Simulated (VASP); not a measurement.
Here is a VASP 6.6.1 calculation.

INCAR

```
PREC = Accurate ; ENCUT = 500
EDIFF = 1E-6 ; ISMEAR = 0
SIGMA = 0.1 ; LREAL = False
LASPH = True ; NELM = 200
ALGO = Normal ; ISIF = 2
LWAVE = False ; LCHARG = False
GGA = PE ; NBANDS = 33
GGA_COMPAT = False ; LMAXMIX = 6
```

Contents of KPOINTS:

```
Automatic mesh
0
Gamma
  12 12 4
```

POSCAR

```
Nd3Si2I
1.0
    4.3899150115      0.0000000000      0.0000000000
   -2.1949575057      3.8017779204      0.0000000000
    0.0000000000      0.0000000000     11.4877826946
Nd Si I
3 2 1
Direct
    0.3333333333      0.6666666667      0.2144452520
    0.0000000000      0.0000000000      0.5000000000
    0.6666666667      0.3333333333      0.7855547480
    0.3333333333      0.6666666667      0.6573035426
    0.6666666667      0.3333333333      0.3426964574
    0.0000000000      0.0000000000      0.0000000000
```

Potentials or basis: VASP PAW PBE potentials, release 64 (Nd_3, Si, I), 4f in core.

Launch:

```sh
$ cat potpaw_PBE.64/Nd_3/POTCAR potpaw_PBE.64/Si/POTCAR potpaw_PBE.64/I/POTCAR > POTCAR
$ mpirun -np 1 vasp_std > vasp.out
```

Question: Predict the band gap on the k mesh.

Answer: Zero (bands 24 and 25 overlap by 0.12 eV).

Question: Estimate the pressure.

Answer: -2.0 GPa.

Question: What does it give for the largest force?

Answer: 0.009 eV/Å.

Forces on the atoms (eV/Å):
```
Nd   0.000  0.000 -0.006
Nd   0.000  0.000  0.000
Nd   0.000  0.000  0.006
Si   0.000  0.000 -0.009
Si   0.000  0.000  0.009
I    0.000  0.000  0.000
```

Caveat: spin-orbit coupling is left out, which moves the levels of the heavy elements; the 4f electrons are frozen in the core, so they carry no moment and show no levels; the run has no spin polarisation. Spin polarisation is off, so any magnetic state and its effect on volume and gap are missing.

Time and hardware: the PBE single point behind this (6 atoms in its input) needed 3.4 min of wall time on one MPI rank of Intel Xeon 6975P-C (Granite Rapids). The host was shared, so the time is rough.
